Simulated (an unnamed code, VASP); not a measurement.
# Ce in VASP and in the unnamed code

```
Ce
1.0
     0.00000    2.26493    2.26493
     2.26493    0.00000    2.26493
     2.26493    2.26493    0.00000
Ce
1
Direct
  0.00000 0.00000 0.00000
```

Alike in both runs: task single point; functional LDA; k mesh 12 × 12 × 12; occupations methfessel-paxton of order 1, width 0.3 eV; no spin polarisation.

|  | VASP | unnamed code |
| --- | --- | --- |
| version | VASP 6.6.1 | unnamed code |
| potentials or method | VASP PAW LDA potentials, release 64 (Ce) | plane waves (420 eV) with PAW, scalar-relativistic |
| plane-wave cutoff (eV) | 500 | 420 |
| valence electrons in the cell | 12 | 12 |

VASP gave:

* pressure (GPa): -1.2

Question: Which values does the unnamed code return?

Answer: Pressure (GPa): -0.6.

The unnamed code warns that its potentials were made for another functional, while VASP's fit it. LDA's correlation is that of Perdew and Zunger in VASP and of Perdew and Wang (1992) in the unnamed code.

Spin-orbit coupling is off throughout.

Time and hardware:

- unnamed code: 1.6 s of wall time on 2 threads of an Arm Neoverse V1, started by `dft run input.yaml --threads 2 --pin off --max-ram 5120MiB --backend cpu --events-out ev --progress --plain --runs-dir out`.

Each time is that of a single run on a host shared with other jobs, which can slow it. A run may also have computed things that aren't shown. The unnamed code was a development build. These times show the scale of the cost.
